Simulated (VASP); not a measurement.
# Ni (Pm-3m) in VASP: a series of runs, part 2 of 2

VASP 6.6.1.

**6. Single point, revPBE (13.41 Å³/atom)**

This run uses another cell than the first one, of 13.41 Å³/atom.

INCAR reads:

```
SYSTEM = Ni
PREC = Accurate
ENCUT = 600
EDIFF = 1E-6
ISMEAR = -1
SIGMA = 0.1
LREAL = .False.
LASPH = .True.
NELM = 120
ALGO = Normal
ISIF = 2
LWAVE = .False.
LCHARG = .False.
GGA = RE
NBANDS = 11
GGA_COMPAT = .False.
```

KPOINTS reads:

```
regular mesh
0
Gamma
  15 15 15
  0 0 0
```

POSCAR reads:

```
Ni
1.0
    2.3755541380      0.0000000000      0.0000000000
    0.0000000000      2.3755541380      0.0000000000
    0.0000000000      0.0000000000      2.3755541380
Ni
1
Direct
    0.0000000000      0.0000000000      0.0000000000
```

Potentials or basis: VASP PAW PBE potentials, release 64 (Ni).

Launch:

```bash
cat potpaw_PBE.64/Ni/POTCAR > POTCAR
mpirun -np 1 vasp_std > vasp.out
```

OUTCAR:

```text
SYSTEM = Ni
   PREC = Accurate
   ENCUT = 600
   EDIFF = 1E-6
   ISMEAR = -1
   LREAL = .False.
   LASPH = .True.
   NELM = 120
   ISIF = 2
   GGA = RE

 ion  position               nearest neighbor table
   1  0.000  0.000  0.000-

  LATTYP: Found a simple cubic cell.
 ALAT       =     2.3755541380

  Lattice vectors:

 A1 = (   2.3755541380,   0.0000000000,   0.0000000000)
 A2 = (   0.0000000000,   2.3755541380,   0.0000000000)
 A3 = (   0.0000000000,   0.0000000000,   2.3755541380)

Analysis of symmetry for initial positions (statically):
=====================================================================
 Subroutine PRICEL returns:
 Original cell was already a primitive cell.

 Routine SETGRP: Setting up the symmetry group for a
 simple cubic supercell.

 Subroutine GETGRP returns: Found 48 space group operations
 (whereof 48 operations were pure point group operations)
 out of a pool of 48 trial point group operations.

The static configuration has the point symmetry O_h .

Analysis of symmetry for dynamics (positions and initial velocities):
=====================================================================
 Subroutine PRICEL returns:
 Original cell was already a primitive cell.

 Routine SETGRP: Setting up the symmetry group for a
 simple cubic supercell.

 Subroutine GETGRP returns: Found 48 space group operations
 (whereof 48 operations were pure point group operations)
 out of a pool of 48 trial point group operations.

The dynamic configuration has the point symmetry O_h .

 Subroutine INISYM returns: Found 48 space group operations
 (whereof 48 operations are pure point group operations),
 and found     1 'primitive' translations

----------------------------------------------------------------------------------------

                                     Primitive cell

  volume of cell :      13.4059

  direct lattice vectors                    reciprocal lattice vectors
     2.375554138  0.000000000  0.000000000     0.420954414  0.000000000  0.000000000
     0.000000000  2.375554138  0.000000000     0.000000000  0.420954414  0.000000000
     0.000000000  0.000000000  2.375554138     0.000000000  0.000000000  0.420954414

  length of vectors
     2.375554138  2.375554138  2.375554138     0.420954414  0.420954414  0.420954414

  position of ions in fractional coordinates (direct lattice)
     0.000000000  0.000000000  0.000000000

  ion indices of the primitive-cell ions
   primitive index   ion index
                 1           1

----------------------------------------------------------------------------------------

 KPOINTS: regular mesh

Automatic generation of k-mesh.
 Grid dimensions read from file:
 generate k-points for:   15   15   15

 Generating k-lattice:

  Cartesian coordinates                     Fractional coordinates (reciprocal lattice)
     0.028063628  0.000000000  0.000000000     0.066666667  0.000000000  0.000000000
     0.000000000  0.028063628  0.000000000     0.000000000  0.066666667  0.000000000
     0.000000000  0.000000000  0.028063628     0.000000000  0.000000000  0.066666667

  Length of vectors
     0.028063628  0.028063628  0.028063628

  Shift w.r.t. Gamma in fractional coordinates (k-lattice)
     0.000000000  0.000000000  0.000000000

 Subroutine IBZKPT returns following result:
 ===========================================

 Found    120 irreducible k-points:

 Following reciprocal coordinates:
            Coordinates               Weight
  0.000000  0.000000  0.000000      1.000000
  0.066667  0.000000  0.000000      6.000000
  0.133333  0.000000  0.000000      6.000000
  0.200000  0.000000  0.000000      6.000000
  0.266667  0.000000  0.000000      6.000000
  0.333333  0.000000  0.000000      6.000000
[... 16 lines left out ...]
  0.266667  0.200000  0.000000     24.000000
  0.333333  0.200000  0.000000     24.000000
 [... further k-points ...]
   k-points           NKPTS =    120   k-points in BZ     NKDIM =    120   number of bands    NBANDS=     11
   number of dos      NEDOS =    301   number of ions     NIONS =      1
   total plane-waves  NPLWV =   8000
   dimension x,y,z NGX =    20 NGY =   20 NGZ =   20
   dimension x,y,z NGXF=    40 NGYF=   40 NGZF=   40
   ions per type =               1
   NGX,Y,Z   is equivalent  to a cutoff of  14.00, 14.00, 14.00 a.u.
   NGXF,Y,Z  is equivalent  to a cutoff of  27.99, 27.99, 27.99 a.u.
 SYSTEM =  Ni
   PREC   = accura    normal or accurate (medium, high low for compatibility)
   ISTART =      0    job   : 0-new  1-cont  2-samecut
   ICHARG =      2    charge: 1-file 2-atom 10-const
   ISPIN  =      1    spin polarized calculation?
   LNONCOLLINEAR =      F non collinear calculations
   LSORBIT =      F    spin-orbit coupling
   LASPH  =      T    aspherical Exc in radial PAW
   ENCUT  =  600.0 eV  44.10 Ry    6.64 a.u.   4.74  4.74  4.74*2*pi/ulx,y,z
   NELM   =    120;   NELMIN=  2; NELMDL= -5     # of ELM steps
   EDIFF  = 0.1E-05   stopping-criterion for ELM
   LREAL  =      F    real-space projection
   EDIFFG = 0.1E-04   stopping-criterion for IOM
   NSW    =      0    number of steps for IOM
   IBRION =     -1    ionic relax: 0-MD 1-quasi-New 2-CG
   NFREE  =      0    steps in history (QN), initial steepest desc. (CG)
   ISIF   =      2    stress and relaxation
   ISYM   =      2    0-nonsym 1-usesym 2-fastsym
   POTIM  = 0.5000    time-step for ionic-motion
   TEBEG  =    0.0;   TEEND  =   0.0 temperature during run
   PSTRESS=    0.0 pullay stress
   NELECT =      10.0000    total number of electrons
   NUPDOWN=      -1.0000    fix difference up-down
   EMIN   =  10.00;   EMAX   =-10.00  energy-range for DOS
   EFERMI =   0.00;   METHOD = LEGACY
   ISMEAR =    -1;   SIGMA  =   0.10  broadening in eV -4-tet -1-fermi 0-gaus
   EFERMI_NEDOS =   21; number of points for ismear=-14 and -15
   IALGO  =     38    algorithm
   IMIX   =      4    mixing-type and parameters
     AMIX     =   0.40;   BMIX     =  1.00
     AMIX_MAG =   1.60;   BMIX_MAG =  1.00
  volume/ion in A,a.u.               =      13.41        90.47
  Fermi-wavevector in a.u.,A,eV,Ry     =   1.484715  2.805705 29.992411  2.204380
  Thomas-Fermi vector in A             =   2.598218
   LORBIT       =      0    0 simple, 1 ext, 2 COOP (PROOUT), +10 PAW based schemes
   GGA     = RE    functional components
   LHFCALC =     F    Hartree Fock is set to
   AEXX    =    0.0000 exact exchange contribution
   IVDW    =     0    specifies the selected vdW correction
   LEPSILON=     F    determine dielectric tensor
   LRPA    =     F    only Hartree local field effects (RPA)
 non-spin polarized calculation
  energy-cutoff  :      600.00
  volume of cell :       13.41
 maximum number of plane-waves:       462
 NGX is ok and might be reduce to    20
   NGX =  9   NGY =  9   NGZ =  9

 number of electron      10.0000005 magnetization

 Free energy of the ion-electron system (eV)
  ---------------------------------------------------
  ext. energy  EPLUGINS =         0.00000000
  ---------------------------------------------------
  free energy    TOTEN  =        -4.39591867 eV

  energy without entropy =       -4.31399335  energy(sigma->0) =       -4.35495601

 E-fermi :   6.7492     XC(G=0): -11.8770

 val. band max:        6.7487433121   @ k =   0.4000   0.4000   0.0667
 cond. band min:       6.7519789888   @ k =   0.1333   0.0667   0.0000
 fundamental gap:      0.0032356766
 Fermi energy:         6.7492181190

 k-point     1 :       0.0000    0.0000    0.0000
  band No.  band energies     occupation
      1      -0.7554      2.00000
      2       3.7528      2.00000
      3       3.7528      2.00000
      4       6.7805      0.84469
      5       6.7805      0.84469
      6       6.7805      0.84469
      7      25.5695      0.00000
      8      25.5695      0.00000
      9      25.5695      0.00000
     10      29.2014      0.00000
     11      29.2014      0.00000
[... 309 lines left out ...]
 k-point    24 :       0.3333    0.2000    0.0000
  band No.  band energies     occupation
      1       2.7853      2.00000
      2       4.3088      2.00000
      3       4.9809      2.00000
      4       6.1095      1.99667
      5       6.3014      1.97755
      6       6.5317      1.79599
      7      14.4872      0.00000
      8      21.7097      0.00000
      9      29.9587      0.00000
     10      30.7810      0.00000
     11      31.8706      0.00000

 [... further k-points ...]

------------------------ aborting loop because EDIFF is reached ----------------------------------------

  FORCE on cell =-STRESS in cart. coord.  units (eV):
  Direction    XX          YY          ZZ          XY          YZ          ZX
  --------------------------------------------------------------------------------------
  -------------------------------------------------------------------------------------
  Total       -0.3994664     -0.3994664     -0.3994664     -0.0000000      0.0000000     -0.0000000
  in kB      -47.7414927    -47.7414927    -47.7414927     -0.0000000      0.0000000     -0.0000000
  external PRESSURE =     -47.7414927 kB  Pullay stress =       0.0000000 kB

 VOLUME and BASIS-vectors are now :
 -----------------------------------------------------------------------------
  energy-cutoff  :      600.00
  volume of cell :       13.41
      direct lattice vectors                 reciprocal lattice vectors
     2.375554138  0.000000000  0.000000000     0.420954414  0.000000000  0.000000000
     0.000000000  2.375554138  0.000000000     0.000000000  0.420954414  0.000000000
     0.000000000  0.000000000  2.375554138     0.000000000  0.000000000  0.420954414

 POSITION                                       TOTAL-FORCE (eV/Angst)
 -----------------------------------------------------------------------------------
      0.00000      0.00000      0.00000         0.000000      0.000000      0.000000
 -----------------------------------------------------------------------------------
    total drift:                                0.000000      0.000000      0.000000

  FREE ENERGIE OF THE ION-ELECTRON SYSTEM (eV)
  ---------------------------------------------------
  free  energy   TOTEN  =        -4.3959186712 eV

  energy  without entropy=       -4.3139933519  energy(sigma->0) =       -4.35495601
```

OSZICAR:

```text
N       E                     dE             d eps       ncg     rms          rms(c)
DAV:   1     0.335518627850E+02    0.33552E+02   -0.54965E+03  2664   0.132E+03
DAV:   2    -0.396650883481E+01   -0.37518E+02   -0.35883E+02  2737   0.178E+02
DAV:   3    -0.511112676614E+01   -0.11446E+01   -0.11321E+01  3057   0.361E+01
DAV:   4    -0.512137517095E+01   -0.10248E-01   -0.10244E-01  2948   0.310E+00
DAV:   5    -0.512158509893E+01   -0.20993E-03   -0.20992E-03  3021   0.429E-01    0.761E+00
DAV:   6    -0.482060317396E+01    0.30098E+00   -0.12774E+01  3042   0.490E+01    0.645E+00
DAV:   7    -0.440582548553E+01    0.41478E+00   -0.30106E+00  3021   0.220E+01    0.128E+00
DAV:   8    -0.439703503824E+01    0.87904E-02   -0.12037E-02  3606   0.953E-01    0.394E-01
DAV:   9    -0.439590470138E+01    0.11303E-02   -0.30933E-03  3342   0.454E-01    0.677E-02
DAV:  10    -0.439591930211E+01   -0.14601E-04   -0.53935E-05  2818   0.892E-02    0.144E-02
DAV:  11    -0.439591867119E+01    0.63092E-06   -0.11351E-06  2041   0.121E-02
   1 F= -.43959187E+01 E0= -.43549560E+01  d E =-.819253E-01
```

stdout:

```text
POSCAR found type information on POSCAR Ni
 POSCAR found :  1 types and       1 ions
 scaLAPACK will be used
 -----------------------------------------------------------------------------
|                                                                             |
|                                                                             |
|     You enforced a specific xc type in the INCAR file but a different       |
|     I HOPE YOU KNOW WHAT YOU ARE DOING!                                     |
|                                                                             |
 -----------------------------------------------------------------------------

 LDA part: xc-table for (Slater+PW92), standard interpolation
 POSCAR, INCAR and KPOINTS ok, starting setup
 FFT: planning ... GRIDC
 FFT: planning ... GRID_SOFT
 FFT: planning ... GRID
 WAVECAR not read
 entering main loop
```

Wall time 8.8 s (1 thread of Intel Xeon Platinum 8488C (Sapphire Rapids), shared host); peak memory 0.13 GiB.

Results:

```
Free energy            : -4.3959 eV
Pressure               : -4.8 GPa
Band gap on the k mesh : zero (bands 5 and 6 overlap by 1.06 eV)
```

Caveat: the cell stands under tension; the PAW data sets were made with another functional, which shifts forces and pressure a little; the run has no spin polarisation.

**7. Summary**

```csv
cell,k mesh,gap on the mesh (eV),pressure (GPa)
"a = 2.280 Å, 1 atom",15 × 15 × 15,none,13.4
"a = 2.313 Å, 1 atom",15 × 15 × 15,none,5.9
"a = 2.345 Å, 1 atom",14 × 14 × 14,none,0.0
"a = 2.345 Å, 1 atom",15 × 15 × 15,none,-0.1
"a = 2.376 Å, 1 atom",15 × 15 × 15,none,-4.8
```

Alike in all rows: task single point; level revPBE; potentials or basis VASP PAW PBE potentials, release 64 (Ni); no spin polarisation; cutoff (eV) 600; smearing fermi-dirac 0.1 eV.

Caveats: the PAW data sets were made with another functional, which shifts forces and pressure a little; the run has no spin polarisation; the cell stands under pressure (at least some runs); the cell stands under tension (at least some runs).

Total energies depend on the potentials used, so only differences within one code and one set of settings carry meaning.
